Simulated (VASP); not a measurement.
# Zr3Si (Pm-3m) in VASP: settings compared, part 2 of 2

VASP 6.6.1. The steps go on from the part before.

**3. Single point, PBE (20.05 Å³/atom)**

This run uses another cell than the first one, of 20.05 Å³/atom.

Input file INCAR:

```
SYSTEM = Zr3Si
PREC = Accurate
ENCUT = 500
EDIFF = 1E-6
ISMEAR = 0
SIGMA = 0.05
LREAL = .False.
LASPH = .True.
NELM = 120
ALGO = Normal
ISIF = 2
LWAVE = .False.
LCHARG = .False.
GGA = PE
NBANDS = 28
GGA_COMPAT = .False.
```

Input file KPOINTS:

```
regular mesh
0
Gamma
  8 8 8
  0 0 0
```

Input file POSCAR:

```
Zr3Si
1.0
    4.3125317454      0.0000000000      0.0000000000
    0.0000000000      4.3125317454      0.0000000000
    0.0000000000      0.0000000000      4.3125317454
Zr Si
3 1
Direct
    0.0000000000      0.5000000000      0.5000000000
    0.5000000000      0.5000000000      0.0000000000
    0.5000000000      0.0000000000      0.5000000000
    0.0000000000      0.0000000000      0.0000000000
```

Potentials or basis: VASP PAW PBE potentials, release 64 (Zr_sv, Si).

Command:

```bash
> cat potpaw_PBE.64/Zr_sv/POTCAR potpaw_PBE.64/Si/POTCAR > POTCAR
> mpirun -np 1 vasp_std > vasp.out
```

It took 52 s on 1 thread of Intel Xeon 8481C, shared host; peak memory 0.21 GiB.

The run converged. Its results:

* Free energy: -32.4492 eV
* Pressure: -0.3 GPa
* Band gap on the k mesh: zero (bands 20 and 21 overlap by 1.17 eV)

Levels at points of the mesh, in eV from the Fermi level:
```csv
k point,band 18,band 19,band 20,band 21,band 22,band 23
"(0.00, 0.00, 0.00)",-1.99,-1.99,-0.54,-0.54,-0.54,2.18
"(0.50, 0.00, 0.00)",-1.31,-0.72,0.56,0.56,0.77,0.83
"(0.50, 0.50, 0.00)",-0.70,-0.70,-0.47,0.63,0.63,1.34
"(0.50, 0.50, 0.50)",-1.97,-1.97,0.63,0.63,0.63,1.86
```

**4. Single point, PBE, collinear spin**

Input file INCAR:

```
  PREC = Accurate
  ENCUT = 500
  EDIFF = 1E-6
  ISMEAR = 0
  SIGMA = 0.05
  LREAL = False
  LASPH = True
  NELM = 200
  ALGO = Normal
  ISIF = 2
  LWAVE = False
  LCHARG = False
  ISPIN = 2
  MAGMOM = 0.2 0.2 0.2 0.2
  LORBIT = 11
  LMAXMIX = 4
  GGA = PE
  NBANDS = 32
  GGA_COMPAT = False
```

Input file KPOINTS:

```
Automatic mesh
0
Gamma
  8 8 8
```

Input file POSCAR:

```
Zr3Si
1.0
    4.3082686465      0.0000000000      0.0000000000
    0.0000000000      4.3082686465      0.0000000000
    0.0000000000      0.0000000000      4.3082686465
Zr Si
3 1
Direct
    0.0000000000      0.5000000000      0.5000000000
    0.5000000000      0.5000000000      0.0000000000
    0.5000000000      0.0000000000      0.5000000000
    0.0000000000      0.0000000000      0.0000000000
```

Potentials or basis: VASP PAW PBE potentials, release 64 (Zr_sv, Si).

Command:

```bash
> cat potpaw_PBE.64/Zr_sv/POTCAR potpaw_PBE.64/Si/POTCAR > POTCAR
> mpirun -np 1 vasp_std > vasp.out
```

OUTCAR:

```text
PREC = Accurate
   ENCUT = 500
   EDIFF = 1E-6
   ISMEAR = 0
   LREAL = False
   LASPH = True
   NELM = 200
   ISIF = 2
   ISPIN = 2
   LORBIT = 11
   GGA = PE

 ion  position               nearest neighbor table
   1  0.000  0.500  0.500-   2 3.05   3 3.05   4 3.05   2 3.05   4 3.05   3 3.05   4 3.05   4 3.05
                             2 3.05   3 3.05   2 3.05   3 3.05
   2  0.500  0.500  0.000-   1 3.05   3 3.05   4 3.05   1 3.05   3 3.05   3 3.05   4 3.05   3 3.05
                             1 3.05   4 3.05   1 3.05   4 3.05
[... 1917 lines left out ...]
  volume of cell :       79.97
      direct lattice vectors                 reciprocal lattice vectors
     4.308268647  0.000000000  0.000000000     0.232111802  0.000000000  0.000000000
     0.000000000  4.308268647  0.000000000     0.000000000  0.232111802  0.000000000
     0.000000000  0.000000000  4.308268647     0.000000000  0.000000000  0.232111802

 POSITION                                       TOTAL-FORCE (eV/Angst)
 -----------------------------------------------------------------------------------
      0.00000      2.15413      2.15413         0.000000      0.000000      0.000000
      2.15413      2.15413      0.00000         0.000000      0.000000      0.000000
      2.15413      0.00000      2.15413         0.000000      0.000000      0.000000
      0.00000      0.00000      0.00000         0.000000      0.000000      0.000000
 -----------------------------------------------------------------------------------
    total drift:                                0.000000     -0.000000     -0.000000

  FREE ENERGIE OF THE ION-ELECTRON SYSTEM (eV)
  ---------------------------------------------------
  free  energy   TOTEN  =       -32.4492948406 eV

  energy  without entropy=      -32.4431202556  energy(sigma->0) =      -32.44620755

 total charge

# of ion       s       p       d       tot
------------------------------------------
    1        2.215   5.958   1.753   9.926
    2        2.215   5.958   1.753   9.926
    3        2.215   5.958   1.753   9.926
    4        0.724   0.868   0.000   1.593
--------------------------------------------------
tot          7.369  18.743   5.259  31.371

 magnetization (x)

# of ion       s       p       d       tot
------------------------------------------
    1       -0.000  -0.000   0.000   0.000
    2       -0.000  -0.000   0.000   0.000
    3       -0.000  -0.000   0.000   0.000
    4       -0.000   0.000   0.000   0.000
--------------------------------------------------
tot         -0.000  -0.000   0.000   0.000
```

stdout:

```text
POSCAR found type information on POSCAR ZrSi
 POSCAR found :  2 types and       4 ions
 scaLAPACK will be used
 LDA part: xc-table for (Slater+PW92), standard interpolation
 POSCAR, INCAR and KPOINTS ok, starting setup
 FFT: planning ... GRIDC
 FFT: planning ... GRID_SOFT
 FFT: planning ... GRID
 WAVECAR not read
 entering main loop
```

Run time: 2.6 min. Hardware: 1 thread of Oxide Virtual Turin-like, shared host; peak memory 0.24 GiB.

What came out:

* Free energy: -32.4493 eV
* Pressure: 0.1 GPa
* Band gap on the k mesh: zero (filled and empty bands overlap)
* Net moment: 0.00 μB per cell
* Valence electrons inside the program's atomic spheres: Zr 9.93; Si 1.59

**5. Single point, LDA, collinear spin**

Input file INCAR:

```
PREC = Accurate
ENCUT = 500
EDIFF = 1E-6
ISMEAR = 0
SIGMA = 0.05
LREAL = F
LASPH = T
NELM = 200
ALGO = Normal
ISIF = 2
LWAVE = F
LCHARG = F
ISPIN = 2
MAGMOM = 1 1 1 2
LORBIT = 11
LMAXMIX = 4
NBANDS = 32
GGA_COMPAT = F
```

Input file KPOINTS:

```
regular mesh
0
Gamma
  8 8 8
```

POSCAR is that of step 4.

Potentials or basis: VASP PAW LDA potentials, release 64 (Zr_sv, Si).

Command:

```bash
> cat potpaw_LDA.64/Zr_sv/POTCAR potpaw_LDA.64/Si/POTCAR > POTCAR
> mpirun -np 1 vasp_std > vasp.out
```

It took 2.3 min on 1 thread of Oxide Virtual Turin-like, shared host; peak memory 0.2 GiB.

Results (log left out):

```yaml
Free_energy: -35.4785 eV
Pressure: -6.6 GPa
Band_gap_on_the_k_mesh: zero (filled and empty bands overlap)
Net_moment: 0.00 μB per cell
Valence_electrons_inside_the_program's_atomic_spheres: Zr 9.95; Si 1.61
```

Levels at points of the mesh, in eV from the Fermi level:
Spin up:
```tsv
k point	band 18	band 19	band 20	band 21	band 22	band 23
(0.00, 0.00, 0.00)	-2.00	-2.00	-0.47	-0.47	-0.47	2.16
(0.50, 0.00, 0.00)	-1.32	-0.71	0.58	0.58	0.75	0.80
(0.50, 0.50, 0.00)	-0.72	-0.72	-0.46	0.65	0.65	1.31
(0.50, 0.50, 0.50)	-1.88	-1.88	0.60	0.60	0.60	1.92
```
Spin down:
| k point | band 18 | band 19 | band 20 | band 21 | band 22 | band 23 |
| --- | --- | --- | --- | --- | --- | --- |
| (0.00, 0.00, 0.00) | -2.00 | -2.00 | -0.47 | -0.47 | -0.47 | 2.16 |
| (0.50, 0.00, 0.00) | -1.32 | -0.71 | 0.58 | 0.58 | 0.75 | 0.80 |
| (0.50, 0.50, 0.00) | -0.72 | -0.72 | -0.46 | 0.65 | 0.65 | 1.31 |
| (0.50, 0.50, 0.50) | -1.88 | -1.88 | 0.60 | 0.60 | 0.60 | 1.92 |

Caveat: the cell stands under tension.

**6. Overview**

| level | potentials or basis | spin | cell | gap on the mesh (eV) | pressure (GPa) | moment (μB) |
| --- | --- | --- | --- | --- | --- | --- |
| PBEsol | VASP PAW PBE potentials, release 64 (Zr_sv, Si) | off | a = 4.308 Å, 4 atoms | none | -3.9 | - |
| PBE | VASP PAW PBE potentials, release 64 (Zr_sv, Si) | off | a = 4.313 Å, 4 atoms | none | -0.3 | - |
| PBE | VASP PAW PBE potentials, release 64 (Zr_sv, Si) | collinear | a = 4.308 Å, 4 atoms | none | 0.1 | 0.00 |
| LDA | VASP PAW LDA potentials, release 64 (Zr_sv, Si) | collinear | a = 4.308 Å, 4 atoms | none | -6.6 | 0.00 |

Alike in all rows: task single point; k mesh 8 × 8 × 8; cutoff (eV) 500; smearing gaussian 0.05 eV.

Caveats: the cell stands under tension (at least some runs); the PAW data sets were made with another functional, which shifts forces and pressure a little (at least some runs).

Absolute energies hang on the potentials; compare differences alone.
